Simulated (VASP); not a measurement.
# As3Se (P-3m1) in VASP: further runs

As3Se is run at these levels: PBE; tasks: single point.

Program: VASP 6.6.1. These are calculated values, not measurements. Logs are shortened: lines on timing, memory, paths and dates and some standing lists are left out, and cuts for length are marked.

### 1 The cell of the first run

It takes space group P-3m1 (No. 164, trigonal). Conventional cell: a = 7.398 Å, b = 7.398 Å, c = 4.278 Å, α = 90.00°, β = 90.00°, γ = 120.00°. Within 3.5 Å of As (site symmetry m) lie 6 As at 2.49 to 3.43 Å and 1 Se at 2.64 Å. Se (site symmetry 3m) has 3 As at 2.64 Å within 3.5 Å.

### 2 Single point, PBE

The input, INCAR:

```
SYSTEM = As3Se
PREC = Accurate
ENCUT = 500
EDIFF = 1E-6
ISMEAR = 0
SIGMA = 0.2
LREAL = .False.
LASPH = .True.
NELM = 120
ALGO = Normal
ISIF = 2
LWAVE = .False.
LCHARG = .True.
GGA = PE
LELF = .True.
LVHAR = .True.
NBANDS = 31
GGA_COMPAT = .False.
```

The input, KPOINTS:

```
regular mesh
0
Gamma
  3 3 4
  0 0 0
```

The input, POSCAR:

```
As3Se
1.0
    7.3977024423      0.0000000000      0.0000000000
   -3.6988512211      6.4065982446      0.0000000000
    0.0000000000      0.0000000000      4.2775502158
As Se
6 2
Direct
    0.1543410204      0.3086820407      0.1759627367
    0.1543410204      0.8456589796      0.1759627367
    0.6913179593      0.8456589796      0.1759627367
    0.8456589796      0.1543410204      0.8240372633
    0.8456589796      0.6913179593      0.8240372633
    0.3086820407      0.1543410204      0.8240372633
    0.3333333333      0.6666666667      0.8693869636
    0.6666666667      0.3333333333      0.1306130364
```

Potentials or basis: VASP PAW PBE potentials, release 64 (As, Se).

Command:

```sh
$ cat potpaw_PBE.64/As/POTCAR potpaw_PBE.64/Se/POTCAR > POTCAR
$ mpirun -np 1 vasp_std > vasp.out
```

OUTCAR:

```text
SYSTEM = As3Se
   PREC = Accurate
   ENCUT = 500
   EDIFF = 1E-6
   ISMEAR = 0
   LREAL = .False.
   LASPH = .True.
   NELM = 120
   ISIF = 2
   GGA = PE

 ion  position               nearest neighbor table
   1  0.154  0.309  0.176-   6 2.49   4 2.49   7 2.64
   2  0.154  0.846  0.176-   6 2.49   5 2.49   7 2.64
   3  0.691  0.846  0.176-   5 2.49   4 2.49   7 2.64
   4  0.846  0.154  0.824-   3 2.49   1 2.49   8 2.64
   5  0.846  0.691  0.824-   3 2.49   2 2.49   8 2.64
   6  0.309  0.154  0.824-   1 2.49   2 2.49   8 2.64
   7  0.333  0.667  0.869-   2 2.64   1 2.64   3 2.64
   8  0.667  0.333  0.131-   4 2.64   5 2.64   6 2.64

  LATTYP: Found a hexagonal cell.
 ALAT       =     7.3977024423
 C/A-ratio  =     0.5782268548

  Lattice vectors:

 A1 = (   7.3977024423,   0.0000000000,   0.0000000000)
 A2 = (  -3.6988512211,   6.4065982446,   0.0000000000)
 A3 = (   0.0000000000,   0.0000000000,   4.2775502158)

Analysis of symmetry for initial positions (statically):
=====================================================================
 Subroutine PRICEL returns:
 Original cell was already a primitive cell.

 Routine SETGRP: Setting up the symmetry group for a
 hexagonal supercell.

 Subroutine GETGRP returns: Found 12 space group operations
 (whereof 12 operations were pure point group operations)
 out of a pool of 24 trial point group operations.

The static configuration has the point symmetry D_3d.

Analysis of symmetry for dynamics (positions and initial velocities):
=====================================================================
 Subroutine PRICEL returns:
 Original cell was already a primitive cell.

 Routine SETGRP: Setting up the symmetry group for a
 hexagonal supercell.

 Subroutine GETGRP returns: Found 12 space group operations
 (whereof 12 operations were pure point group operations)
 out of a pool of 24 trial point group operations.

The dynamic configuration has the point symmetry D_3d.

 Subroutine INISYM returns: Found 12 space group operations
 (whereof 12 operations are pure point group operations),
 and found     1 'primitive' translations

----------------------------------------------------------------------------------------

                                     Primitive cell

  volume of cell :     202.7307

  direct lattice vectors                    reciprocal lattice vectors
     7.397702442  0.000000000  0.000000000     0.135177105  0.078044538  0.000000000
    -3.698851221  6.406598245  0.000000000     0.000000000  0.156089076  0.000000000
     0.000000000  0.000000000  4.277550216     0.000000000  0.000000000  0.233778670

  length of vectors
     7.397702442  7.397702442  4.277550216     0.156089076  0.156089076  0.233778670

  position of ions in fractional coordinates (direct lattice)
     0.154341020  0.308682041  0.175962737
     0.154341020  0.845658980  0.175962737
     0.691317959  0.845658980  0.175962737
     0.845658980  0.154341020  0.824037263
     0.845658980  0.691317959  0.824037263
     0.308682041  0.154341020  0.824037263
     0.333333333  0.666666667  0.869386964
     0.666666667  0.333333333  0.130613036

  ion indices of the primitive-cell ions
   primitive index   ion index
                 1           1
                 2           2
                 3           3
                 4           4
                 5           5
                 6           6
                 7           7
                 8           8

----------------------------------------------------------------------------------------

 KPOINTS: regular mesh

Automatic generation of k-mesh.
 Grid dimensions read from file:
 generate k-points for:    3    3    4

 Generating k-lattice:

  Cartesian coordinates                     Fractional coordinates (reciprocal lattice)
     0.045059035  0.026014846  0.000000000     0.333333333 -0.000000000  0.000000000
     0.000000000  0.052029692  0.000000000     0.000000000  0.333333333  0.000000000
     0.000000000  0.000000000  0.058444667     0.000000000  0.000000000  0.250000000

  Length of vectors
     0.052029692  0.052029692  0.058444667

  Shift w.r.t. Gamma in fractional coordinates (k-lattice)
     0.000000000  0.000000000  0.000000000

 Subroutine IBZKPT returns following result:
 ===========================================

 Found     10 irreducible k-points:

 Following reciprocal coordinates:
            Coordinates               Weight
  0.000000  0.000000  0.000000      1.000000
  0.333333  0.000000  0.000000      6.000000
  0.333333  0.333333  0.000000      2.000000
  0.000000  0.000000  0.250000      2.000000
  0.333333  0.000000  0.250000      6.000000
  0.000000  0.333333  0.250000      6.000000
  0.333333  0.333333  0.250000      4.000000
  0.000000  0.000000  0.500000      1.000000
  0.333333  0.000000  0.500000      6.000000
  0.333333  0.333333  0.500000      2.000000
   k-points           NKPTS =     10   k-points in BZ     NKDIM =     10   number of bands    NBANDS=     31
   number of dos      NEDOS =    301   number of ions     NIONS =      8
   total plane-waves  NPLWV =  93312
   dimension x,y,z NGX =    54 NGY =   54 NGZ =   32
   dimension x,y,z NGXF=   108 NGYF=  108 NGZF=   64
   ions per type =               6   2
   NGX,Y,Z   is equivalent  to a cutoff of  12.14, 12.14, 12.44 a.u.
   NGXF,Y,Z  is equivalent  to a cutoff of  24.27, 24.27, 24.87 a.u.
 SYSTEM =  As3Se
   PREC   = accura    normal or accurate (medium, high low for compatibility)
   ISTART =      0    job   : 0-new  1-cont  2-samecut
   ICHARG =      2    charge: 1-file 2-atom 10-const
   ISPIN  =      1    spin polarized calculation?
   LNONCOLLINEAR =      F non collinear calculations
   LSORBIT =      F    spin-orbit coupling
   LASPH  =      T    aspherical Exc in radial PAW
   ENCUT  =  500.0 eV  36.75 Ry    6.06 a.u.  13.49 13.49  7.80*2*pi/ulx,y,z
   NELM   =    120;   NELMIN=  2; NELMDL= -5     # of ELM steps
   EDIFF  = 0.1E-05   stopping-criterion for ELM
   LREAL  =      F    real-space projection
[... 7 lines left out ...]
   TEBEG  =    0.0;   TEEND  =   0.0 temperature during run
   PSTRESS=    0.0 pullay stress
   NELECT =      42.0000    total number of electrons
   NUPDOWN=      -1.0000    fix difference up-down
   EMIN   =  10.00;   EMAX   =-10.00  energy-range for DOS
   EFERMI =   0.00;   METHOD = LEGACY
   ISMEAR =     0;   SIGMA  =   0.20  broadening in eV -4-tet -1-fermi 0-gaus
   EFERMI_NEDOS =   21; number of points for ismear=-14 and -15
   IALGO  =     38    algorithm
   IMIX   =      4    mixing-type and parameters
     AMIX     =   0.40;   BMIX     =  1.00
     AMIX_MAG =   1.60;   BMIX_MAG =  1.00
  volume/ion in A,a.u.               =      25.34       171.01
  Fermi-wavevector in a.u.,A,eV,Ry     =   0.968690  1.830558 12.767165  0.938360
  Thomas-Fermi vector in A             =   2.098680
   LORBIT       =      0    0 simple, 1 ext, 2 COOP (PROOUT), +10 PAW based schemes
   GGA     = PE    functional components
   LHFCALC =     F    Hartree Fock is set to
   AEXX    =    0.0000 exact exchange contribution
   IVDW    =     0    specifies the selected vdW correction
   LEPSILON=     F    determine dielectric tensor
   LRPA    =     F    only Hartree local field effects (RPA)
 non-spin polarized calculation
 Gauss-broadening in eV      SIGMA  =   0.20
  energy-cutoff  :      500.00
  volume of cell :      202.73
 maximum number of plane-waves:      5169
 NGX is ok and might be reduce to    54
   NGX = 27   NGY = 27   NGZ = 15

 number of electron      41.9999996 magnetization

 Free energy of the ion-electron system (eV)
  ---------------------------------------------------
  ext. energy  EPLUGINS =         0.00000000
  ---------------------------------------------------
  free energy    TOTEN  =       -34.44633894 eV

  energy without entropy =      -34.41515793  energy(sigma->0) =      -34.43074843

 E-fermi :   4.1954     XC(G=0):  -9.1868

 val. band max:        4.1013199443   @ k =   0.0000   0.0000   0.0000
 cond. band min:       4.2588523951   @ k =   0.3333   0.3333   0.0000
 fundamental gap:      0.1575324508
 Fermi energy:         4.1954422108

 k-point     1 :       0.0000    0.0000    0.0000
  band No.  band energies     occupation
      1     -11.0533      2.00000
      2      -9.6251      2.00000
      3      -8.4884      2.00000
      4      -8.4884      2.00000
      5      -8.3048      2.00000
      6      -6.1052      2.00000
[... 23 lines left out ...]
     30       7.1069      0.00000
     31       7.1069      0.00000

 k-point     2 :       0.3333    0.0000    0.0000
  band No.  band energies     occupation
      1     -10.7413      2.00000
      2      -9.9482      2.00000
      3      -9.3738      2.00000
      4      -8.5531      2.00000
      5      -7.4931      2.00000
      6      -5.8887      2.00000
[... 23 lines left out ...]
     30       6.8941      0.00000
     31       7.2209      0.00000

 k-point     3 :       0.3333    0.3333    0.0000
  band No.  band energies     occupation
      1     -10.2094      2.00000
      2     -10.2094      2.00000
      3     -10.0459      2.00000
      4      -7.9129      2.00000
      5      -7.9129      2.00000
      6      -5.2773      2.00000
[... 23 lines left out ...]
     30       6.9815      0.00000
     31       6.9815      0.00000

 k-point     4 :       0.0000    0.0000    0.2500
  band No.  band energies     occupation
      1     -10.8748      2.00000
      2      -9.5369      2.00000
      3      -8.2967      2.00000
      4      -8.2967      2.00000
      5      -8.2028      2.00000
      6      -6.0461      2.00000
[... 159 lines left out ...]
     30       6.2761      0.00000
     31       7.4225      0.00000

 k-point     9 :       0.3333    0.0000    0.5000
  band No.  band energies     occupation
      1     -10.3750      2.00000
      2      -9.6828      2.00000
      3      -9.0257      2.00000
      4      -8.1268      2.00000
      5      -7.2868      2.00000
      6      -5.8866      2.00000
[... 23 lines left out ...]
     30       7.2817      0.00000
     31       8.0143      0.00000

 k-point    10 :       0.3333    0.3333    0.5000
  band No.  band energies     occupation
      1      -9.9285      2.00000
      2      -9.9285      2.00000
      3      -9.5625      2.00000
      4      -7.6088      2.00000
      5      -7.6088      2.00000
      6      -5.6738      2.00000
[... 23 lines left out ...]
     30       7.5259      0.00000
     31       8.6356      0.00000

------------------------ aborting loop because EDIFF is reached ----------------------------------------

  FORCE on cell =-STRESS in cart. coord.  units (eV):
  Direction    XX          YY          ZZ          XY          YZ          ZX
  --------------------------------------------------------------------------------------
  -------------------------------------------------------------------------------------
  Total        0.4181391      0.4181391     -0.1072106      0.0000000     -0.0000000      0.0000000
  in kB        3.3045463      3.3045463     -0.8472834      0.0000000     -0.0000000      0.0000000
  external PRESSURE =       1.9206031 kB  Pullay stress =       0.0000000 kB

 VOLUME and BASIS-vectors are now :
 -----------------------------------------------------------------------------
  energy-cutoff  :      500.00
  volume of cell :      202.73
      direct lattice vectors                 reciprocal lattice vectors
     7.397702442  0.000000000  0.000000000     0.135177105  0.078044538  0.000000000
    -3.698851221  6.406598245  0.000000000     0.000000000  0.156089076  0.000000000
     0.000000000  0.000000000  4.277550216     0.000000000  0.000000000  0.233778670

 POSITION                                       TOTAL-FORCE (eV/Angst)
 -----------------------------------------------------------------------------------
      0.00000      1.97760      0.75269         0.000000      0.007285      0.017664
     -1.98620      5.41780      0.75269         0.006309     -0.003642      0.017664
      1.98620      5.41780      0.75269        -0.006309     -0.003642      0.017664
      5.68505      0.98880      3.52486        -0.006309      0.003642     -0.017664
      3.69885      4.42900      3.52486        -0.000000     -0.007285     -0.017664
      1.71265      0.98880      3.52486         0.006309      0.003642     -0.017664
     -0.00000      4.27107      3.71885         0.000000      0.000000      0.008696
      3.69885      2.13553      0.55870         0.000000      0.000000     -0.008696
 -----------------------------------------------------------------------------------
    total drift:                               -0.000000      0.000000      0.000000

  FREE ENERGIE OF THE ION-ELECTRON SYSTEM (eV)
  ---------------------------------------------------
  free  energy   TOTEN  =       -34.4463389355 eV

  energy  without entropy=      -34.4151579322  energy(sigma->0) =      -34.43074843
```

Run time: 81 s. Hardware: 1 thread of Intel Xeon 8481C, shared host; peak memory 0.3 GiB.

Results:

```yaml
Free_energy: -34.4463 eV
Pressure: 0.2 GPa
Largest_force: 0.019 eV/Å
Band_gap_on_the_k_mesh: zero (bands 21 and 22 overlap by 0.16 eV)
```

Forces in eV/Å, atoms in the order of the input:
```
As   0.000  0.007  0.018
As   0.006 -0.004  0.018
As  -0.006 -0.004  0.018
As  -0.006  0.004 -0.018
As   0.000 -0.007 -0.018
As   0.006  0.004 -0.018
Se   0.000  0.000  0.009
Se   0.000  0.000 -0.009
```

Stress tensor (GPa, compression positive):
```
 0.33  0.00  0.00
 0.00  0.33  0.00
 0.00  0.00 -0.08
```

Caveat: the k points lie up to 0.37 Å⁻¹ apart.

### 3 Single point, PBE

The input, INCAR:

```
SYSTEM = As3Se
  ALGO = Normal
  EDIFF = 1E-6
  ENCUT = 500
  GGA = PE
  GGA_COMPAT = .FALSE.
  ISIF = 2
  ISMEAR = 0
  LASPH = .TRUE.
  LCHARG = .FALSE.
  LREAL = .FALSE.
  LWAVE = .FALSE.
  NBANDS = 31
  NELM = 120
  PREC = Accurate
  SIGMA = 0.1
```

The input, KPOINTS:

```
k-points
0
G
  3 3 4
  0 0 0
```

POSCAR is that of step 2.

Potentials or basis: VASP PAW PBE potentials, release 64 (As, Se).

Command:

```sh
$ cat potpaw_PBE.64/As/POTCAR potpaw_PBE.64/Se/POTCAR > POTCAR
$ mpirun -np 1 vasp_std > vasp.out
```

It took 79 s on 1 thread of Intel Xeon (Emerald Rapids), shared host; peak memory 0.3 GiB.

It converged, with:

```yaml
Free_energy: -34.4355 eV
Pressure: 0.2 GPa
Largest_force: 0.030 eV/Å
Band_gap_on_the_k_mesh: zero (bands 21 and 22 overlap by 0.16 eV)
```

Forces on the atoms (eV/Å):
```
As   0.000  0.002  0.029
As   0.002 -0.001  0.029
As  -0.002 -0.001  0.029
As  -0.002  0.001 -0.029
As   0.000 -0.002 -0.029
As   0.002  0.001 -0.029
Se   0.000  0.000 -0.007
Se   0.000  0.000  0.007
```

Stress tensor (GPa, compression positive):
```
 0.30  0.00  0.00
 0.00  0.30  0.00
 0.00  0.00 -0.08
```

Levels at points of the mesh, in eV from the Fermi level:
```tsv
k point	band 18	band 19	band 20	band 21	band 22	band 23	band 24	band 25
(0.00, 0.00, 0.00)	-2.46	-2.09	-2.09	-1.16	-0.12	0.60	0.60	0.65
(0.00, 0.00, 0.50)	-1.93	-1.93	-0.82	-0.78	0.27	0.90	0.90	1.31
```

Caveat: the k points lie up to 0.37 Å⁻¹ apart.

(Part 1 of 2 ends here.)

The gap in the log of VASP goes by the Fermi energy; the results here count the filled bands.